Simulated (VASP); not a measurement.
# W14Se27 (a cell with a defect) in VASP: a series of runs

Runs on W14Se27 (a cell with a defect). Level: PBE+D3(BJ). Tasks: single point.

Everything below comes from runs of VASP 6.6.1. Logs are shortened: lines on timing, memory, paths and dates and some standing lists are left out, and cuts for length are marked.

### Step 1. The cell of the first run

The cell holds a defect, 41 atoms: a = 8.676 Å, b = 8.676 Å, c = 12.793 Å, α = 90.00°, β = 90.00°, γ = 120.00°.

### Step 2. Single point, PBE+D3(BJ), collinear spin (atoms taken out, then relaxed in part)

File INCAR:

```
  ALGO = Normal
  EDIFF = 1E-6
  ENCUT = 520
  GGA = PE
  ISIF = 2
  ISMEAR = 0
  ISPIN = 2
  IVDW = 12
  LASPH = True
  LCHARG = False
  LMAXMIX = 4
  LORBIT = 11
  LREAL = Auto
  LUSENCCL = False
  LWAVE = False
  MAGMOM = 0.333 0.333 0 0 0 0.333 0 0 0 0 0 0 0 0 0 0 0 0 0 0 0 0 0 0 0 0 0 0 0 0 0 0 0 0 0 0 0 0 0 0 0
  NBANDS = 209
  NELECT = 357.0
  NELM = 150
  PREC = Accurate
  SIGMA = 0.01
```

File KPOINTS:

```
k-points
0
Gamma
  2 2 2
```

File POSCAR:

```
W14Se27
1.0
    1.6395202770     -8.5191972597      0.0000000000
    6.5580811083      5.6794648397      0.0000000000
    0.0000000000      0.0000000000     12.7928245273
W Se
14 27
Direct
    0.8896579770      0.5126783653      0.2474839067
    0.4873216347      0.3769796116      0.2474839067
    0.0461814657      0.2393231638      0.2510102159
    0.7606768362      0.8068583020      0.2510102159
    0.3333333333      0.6666666667      0.2530620695
    0.6230203884      0.1103420230      0.2474839067
    0.1931416980      0.9538185343      0.2510102159
    0.6666666667      0.3333333333      0.7506565813
    0.2380791944      0.1902742789      0.7500551709
    0.8097257211      0.0478049156      0.7500551709
    0.5241794549      0.6187904638      0.7500672862
    0.0946110089      0.4758205451      0.7500672862
    0.3812095362      0.9053889911      0.7500672862
    0.9521950844      0.7619208056      0.7500551709
    0.2464280966      0.1938704126      0.3807348680
    0.8061295874      0.0525576840      0.3807348680
    0.5261607556      0.6098580909      0.3815648063
    0.0836973353      0.4738392444      0.3815648063
    0.3901419091      0.9163026647      0.3815648063
    0.9474423160      0.7535719034      0.3807348680
    0.9050369615      0.5241977483      0.8817605006
    0.4758022517      0.3808392133      0.8817605006
    0.0477921284      0.2380550703      0.8817170815
    0.7619449297      0.8097370581      0.8817170815
    0.3333333333      0.6666666667      0.8812954419
    0.6191607867      0.0949630385      0.8817605006
    0.1902629419      0.9522078716      0.8817170815
    0.6666666667      0.3333333333      0.1091772257
    0.2402303861      0.1930541227      0.1198073438
    0.8069458773      0.0471762634      0.1198073438
    0.5211081745      0.6153267616      0.1206134820
    0.0942185872      0.4788918255      0.1206134820
    0.3846732384      0.9057814128      0.1206134820
    0.9528237366      0.7597696139      0.1198073438
    0.9040835452      0.5234745177      0.6186577301
    0.4765254823      0.3806090275      0.6186577301
    0.0477959719      0.2381534004      0.6183437925
    0.7618465996      0.8096425715      0.6183437925
    0.3333333333      0.6666666667      0.6186843393
    0.6193909725      0.0959164548      0.6186577301
    0.1903574285      0.9522040281      0.6183437925
```

Potentials or basis: VASP PAW PBE potentials, release 64 (W_sv, Se).

The run is started by

```console
cat potpaw_PBE.64/W_sv/POTCAR potpaw_PBE.64/Se/POTCAR > POTCAR
mpirun -np 1 vasp_std > vasp.out
```

OUTCAR:

```text
EDIFF = 1E-6
   ENCUT = 520
   GGA = PE
   ISIF = 2
   ISMEAR = 0
   ISPIN = 2
   IVDW = 12
   LASPH = True
   LORBIT = 11
   LREAL = Auto
   NELECT = 357.0
   NELM = 150
   PREC = Accurate
 IVDW          = 12

 ion  position               nearest neighbor table
   1  0.890  0.513  0.247-  28 2.51  34 2.53  32 2.53  18 2.54  20 2.55   2 3.08   6 3.08   4 3.26
                             3 3.27   5 3.39   7 3.39
   2  0.487  0.377  0.247-  28 2.51  29 2.53  31 2.53  17 2.54  15 2.55   6 3.08   1 3.08   7 3.26
                             4 3.27   5 3.39   3 3.39
   3  0.046  0.239  0.251-  16 2.52  18 2.52  32 2.53  30 2.54  29 2.55  15 2.57   6 3.26   1 3.27
                             5 3.27   7 3.30   4 3.30   2 3.39
   4  0.761  0.807  0.251-  20 2.52  17 2.52  31 2.53  34 2.54  30 2.55  16 2.57   1 3.26   2 3.27
                             5 3.27   7 3.30   3 3.30   6 3.39
   5  0.333  0.667  0.253-  33 2.54  32 2.54  31 2.54  19 2.56  18 2.56  17 2.56   7 3.27   4 3.27
                             3 3.27   1 3.39   6 3.39   2 3.39
   6  0.623  0.110  0.247-  28 2.51  30 2.53  33 2.53  19 2.54  16 2.55   2 3.08   1 3.08   3 3.26
                             7 3.27   5 3.39   4 3.39
   7  0.193  0.954  0.251-  15 2.52  19 2.52  33 2.53  29 2.54  34 2.55  20 2.57   2 3.26   6 3.27
                             5 3.27   3 3.30   4 3.30   1 3.39
   8  0.667  0.333  0.751-  26 2.53  21 2.53  22 2.53  40 2.53  35 2.53  36 2.53  12 3.27  13 3.27
                            11 3.27  10 3.28  14 3.28   9 3.28
   9  0.238  0.190  0.750-  36 2.53  22 2.53  27 2.53  23 2.53  41 2.53  37 2.53  13 3.27  10 3.28
[... 36 lines left out ...]
  40  0.619  0.096  0.619-  13 2.53  10 2.53   8 2.53
  41  0.190  0.952  0.618-  13 2.53   9 2.53  14 2.53

  LATTYP: Found a hexagonal cell.
 ALAT       =     8.6755258451
 C/A-ratio  =     1.4745877951

  Lattice vectors:

 A1 = (   1.6395202770,  -8.5191972597,   0.0000000000)
 A2 = (   6.5580811083,   5.6794648397,   0.0000000000)
 A3 = (   0.0000000000,   0.0000000000,  12.7928245273)

Analysis of symmetry for initial positions (statically):
=====================================================================
 Subroutine PRICEL returns:
 Original cell was already a primitive cell.

 Routine SETGRP: Setting up the symmetry group for a
 hexagonal supercell.

 Subroutine GETGRP returns: Found  3 space group operations
 (whereof  3 operations were pure point group operations)
 out of a pool of 24 trial point group operations.

The static configuration has the point symmetry C_3 .

Analysis of symmetry for dynamics (positions and initial velocities):
=====================================================================
 Subroutine PRICEL returns:
 Original cell was already a primitive cell.

 Routine SETGRP: Setting up the symmetry group for a
 hexagonal supercell.

 Subroutine GETGRP returns: Found  3 space group operations
 (whereof  3 operations were pure point group operations)
 out of a pool of 24 trial point group operations.

The dynamic configuration has the point symmetry C_3 .

Analysis of structural, dynamic, and magnetic symmetry:
=====================================================================
 Subroutine PRICEL returns:
 Original cell was already a primitive cell.

 Routine SETGRP: Setting up the symmetry group for a
 hexagonal supercell.

 Subroutine GETGRP returns: Found  3 space group operations
 (whereof  3 operations were pure point group operations)
 out of a pool of 24 trial point group operations.

The overall configuration has the point symmetry C_3 .

 Subroutine INISYM returns: Found  3 space group operations
 (whereof  3 operations are pure point group operations),
 and found     1 'primitive' translations

----------------------------------------------------------------------------------------

                                     Primitive cell

  volume of cell :     833.8515

  direct lattice vectors                    reciprocal lattice vectors
     1.639520277 -8.519197260  0.000000000     0.087133502 -0.100613101  0.000000000
     6.558081108  5.679464840  0.000000000     0.130700253  0.025153275 -0.000000000
     0.000000000  0.000000000 12.792824527    -0.000000000  0.000000000  0.078168820

  length of vectors
     8.675525845  8.675525845 12.792824527     0.133098622  0.133098622  0.078168820

  position of ions in fractional coordinates (direct lattice)
     0.889657977  0.512678365  0.247483907
     0.487321635  0.376979612  0.247483907
     0.046181466  0.239323164  0.251010216
     0.760676836  0.806858302  0.251010216
     0.333333333  0.666666667  0.253062069
     0.623020388  0.110342023  0.247483907
[... 124 lines left out ...]
   ISPIN  =      2    spin polarized calculation?
   LNONCOLLINEAR =      F non collinear calculations
   LSORBIT =      F    spin-orbit coupling
   LASPH  =      T    aspherical Exc in radial PAW
   ENCUT  =  520.0 eV  38.22 Ry    6.18 a.u.  16.13 16.13 23.79*2*pi/ulx,y,z
   NELM   =    150;   NELMIN=  2; NELMDL= -5     # of ELM steps
   EDIFF  = 0.1E-05   stopping-criterion for ELM
   LREAL  =      T    real-space projection
   EDIFFG = 0.1E-04   stopping-criterion for IOM
   NSW    =      0    number of steps for IOM
   IBRION =     -1    ionic relax: 0-MD 1-quasi-New 2-CG
   NFREE  =      0    steps in history (QN), initial steepest desc. (CG)
   ISIF   =      2    stress and relaxation
   ISYM   =      2    0-nonsym 1-usesym 2-fastsym
   POTIM  = 0.5000    time-step for ionic-motion
   TEBEG  =    0.0;   TEEND  =   0.0 temperature during run
   PSTRESS=    0.0 pullay stress
   NELECT =     357.0000    total number of electrons
   NUPDOWN=      -1.0000    fix difference up-down
   EMIN   =  10.00;   EMAX   =-10.00  energy-range for DOS
   EFERMI =   0.00;   METHOD = LEGACY
   ISMEAR =     0;   SIGMA  =   0.01  broadening in eV -4-tet -1-fermi 0-gaus
   EFERMI_NEDOS =   21; number of points for ismear=-14 and -15
   IALGO  =     38    algorithm
   IMIX   =      4    mixing-type and parameters
     AMIX     =   0.40;   BMIX     =  1.00
     AMIX_MAG =   1.60;   BMIX_MAG =  1.00
  volume/ion in A,a.u.               =      20.34       137.25
  Fermi-wavevector in a.u.,A,eV,Ry     =   1.233866  2.331669 20.713855  1.522425
  Thomas-Fermi vector in A             =   2.368579
   LORBIT       =     11    0 simple, 1 ext, 2 COOP (PROOUT), +10 PAW based schemes
   GGA     = PE    functional components
   LHFCALC =     F    Hartree Fock is set to
   AEXX    =    0.0000 exact exchange contribution
   IVDW    =    12    specifies the selected vdW correction
   LEPSILON=     F    determine dielectric tensor
   LRPA    =     F    only Hartree local field effects (RPA)
 spin polarized calculation
 Gauss-broadening in eV      SIGMA  =   0.01
  energy-cutoff  :      520.00
  volume of cell :      833.85
 maximum number of plane-waves:     22504
 NGX is ok and might be reduce to    70

 number of electron     356.9999990 magnetization       0.2012184

 Free energy of the ion-electron system (eV)
  ---------------------------------------------------
  ext. energy  EPLUGINS =         0.00000000
  ---------------------------------------------------
  free energy    TOTEN  =      -301.66199540 eV

  energy without entropy =     -301.66064635  energy(sigma->0) =     -301.66132088

 E-fermi :   5.7727     XC(G=0): -10.7400

 val. band max:        5.7618406496   @ k =   0.5000   0.0000   0.0000
 cond. band min:       5.7745348508   @ k =   0.5000   0.0000   0.0000
 fundamental gap:      0.0126942012
 Fermi energy:         5.7726722518

 spin component 1

 k-point     1 :       0.0000    0.0000    0.0000
  band No.  band energies     occupation
      1     -68.1715      1.00000
      2     -68.1668      1.00000
      3     -68.1668      1.00000
      4     -68.1572      1.00000
      5     -68.1489      1.00000
      6     -68.1489      1.00000
[... 761 lines left out ...]
    189       8.0342      0.00000
    190       8.0366      0.00000
 Fermi energy:         5.7726722518

 spin component 2

 k-point     1 :       0.0000    0.0000    0.0000
  band No.  band energies     occupation
      1     -68.1680      1.00000
      2     -68.1633      1.00000
      3     -68.1633      1.00000
      4     -68.1545      1.00000
      5     -68.1462      1.00000
      6     -68.1462      1.00000
[... 761 lines left out ...]
    189       8.0411      0.00000
    190       8.0443      0.00000
 [bands above 190 left out]

------------------------ aborting loop because EDIFF is reached ----------------------------------------

 Edisp (eV)  -19.03813

 E6    (eV) :   -10.5332

 E8    (eV) :    -8.5049

  FORCE on cell =-STRESS in cart. coord.  units (eV):
  Direction    XX          YY          ZZ          XY          YZ          ZX
  --------------------------------------------------------------------------------------
  -------------------------------------------------------------------------------------
  Total     -16.29868   -16.29868   -12.75236    -0.00000     0.00000     0.00000
  in kB     -31.31658   -31.31658   -24.50262    -0.00000     0.00000     0.00000
  external pressure =      -29.05 kB  Pullay stress =        0.00 kB

 VOLUME and BASIS-vectors are now :
 -----------------------------------------------------------------------------
  energy-cutoff  :      520.00
  volume of cell :      833.85
      direct lattice vectors                 reciprocal lattice vectors
     1.639520277 -8.519197260  0.000000000     0.087133502 -0.100613101  0.000000000
     6.558081108  5.679464840  0.000000000     0.130700253  0.025153275 -0.000000000
     0.000000000  0.000000000 12.792824527    -0.000000000  0.000000000  0.078168820

 POSITION                                       TOTAL-FORCE (eV/Angst)
 -----------------------------------------------------------------------------------
      4.82080     -4.66743      3.16602        -0.005037      0.002653      0.015462
      3.27124     -2.01055      3.16602         0.000221     -0.005689      0.015462
      1.64522      0.96580      3.21113        -0.011012      0.007126      0.005138
      6.53859     -1.89783      3.21113        -0.000666     -0.013099      0.005138
      4.91856      0.94658      3.23738        -0.000000     -0.000000      0.018925
      1.74509     -4.68095      3.16602         0.004816      0.003036      0.015462
[... 33 lines left out ...]
      1.64453     -4.73196      7.91438        -0.007418      0.001815     -0.044270
      6.55673      3.78632      7.91036         0.000969     -0.005721     -0.046840
 -----------------------------------------------------------------------------------
    total drift:                                0.000000     -0.000001     -0.029411

  FREE ENERGIE OF THE ION-ELECTRON SYSTEM (eV)
  ---------------------------------------------------
  free  energy   TOTEN  =      -320.7001226086 eV

  energy  without entropy=     -320.6987735608  energy(sigma->0) =     -320.69944808

 total charge

# of ion       s       p       d       tot
------------------------------------------
    1        2.319   6.258   3.314  11.891
    2        2.319   6.258   3.314  11.891
    3        2.309   6.275   3.358  11.942
    4        2.309   6.275   3.358  11.942
    5        2.303   6.264   3.354  11.921
    6        2.319   6.258   3.314  11.891
[... 33 lines left out ...]
   40        1.477   2.344   0.071   3.892
   41        1.476   2.342   0.071   3.890
--------------------------------------------------
tot         72.223 151.000  48.841 272.064

 magnetization (x)

# of ion       s       p       d       tot
------------------------------------------
    1        0.000   0.000   0.006   0.006
    2        0.000   0.000   0.006   0.006
    3        0.000   0.000   0.007   0.008
    4        0.000   0.000   0.007   0.008
    5        0.000   0.001   0.020   0.021
    6        0.000   0.000   0.006   0.006
[... 33 lines left out ...]
   40        0.000   0.001   0.000   0.001
   41        0.000   0.001   0.000   0.001
--------------------------------------------------
tot          0.003   0.025   0.123   0.151
```

It took 8.8 min on 1 × NVIDIA H100 80GB with 1 thread of AMD EPYC 7R13 (Zen 3), shared host; peak memory 2.4 GiB.

Results:

| Quantity | Value |
| --- | --- |
| Free energy | -320.7001 eV |
| Largest force | 0.055 eV/Å |
| Net moment | 0.20 μB per cell |
| Site moments | W +0.01, +0.02 (each value once); Se +0.00 μB |
| Valence electrons inside the program's atomic spheres | W 11.89, 11.94, 11.92, 11.96, 11.95 (each value once); Se 3.88, 3.89, 3.91 (each value once) |
| Dispersion energy per atom | -0.464 eV |

Forces in eV/Å, atoms in the order of the input:
```
W   -0.005  0.003  0.015
W    0.000 -0.006  0.015
W   -0.011  0.007  0.005
W   -0.001 -0.013  0.005
W    0.000  0.000  0.019
W    0.005  0.003  0.015
W    0.012  0.006  0.005
W    0.000  0.000  0.002
W   -0.004  0.005  0.007
W   -0.002 -0.007  0.007
W    0.002 -0.013  0.007
W   -0.012  0.005  0.007
W    0.011  0.008  0.007
W    0.007  0.001  0.007
Se  -0.005 -0.009  0.042
Se   0.010  0.000  0.042
Se  -0.002  0.006  0.040
Se   0.006 -0.001  0.040
Se  -0.004 -0.005  0.040
Se  -0.005  0.009  0.042
Se   0.003 -0.006  0.038
Se   0.004  0.005  0.038
Se   0.007  0.002  0.038
Se  -0.005  0.006  0.038
Se   0.000  0.000  0.050
Se  -0.006  0.000  0.038
Se  -0.002 -0.007  0.038
Se   0.000  0.000 -0.055
Se   0.001 -0.005 -0.040
Se   0.003  0.004 -0.040
Se   0.000  0.003 -0.050
Se   0.002 -0.001 -0.050
Se  -0.002 -0.002 -0.050
Se  -0.005  0.001 -0.040
Se   0.002 -0.007 -0.044
Se   0.005  0.006 -0.044
Se   0.004  0.004 -0.047
Se  -0.005  0.002 -0.047
Se   0.000  0.000 -0.052
Se  -0.007  0.002 -0.044
Se   0.001 -0.006 -0.047
```

Caveat: the k points lie up to 0.42 Å⁻¹ apart; the cell carries a net charge on a neutralising background, which shifts energy and pressure; the cell differs from its parent crystal (atoms taken out, then relaxed in part); the cell is charged against a uniform background, so pressure and absolute levels hang on convention; spin-orbit coupling is left out, which moves the levels of the heavy elements.

(Continued in part 2 of 2.)
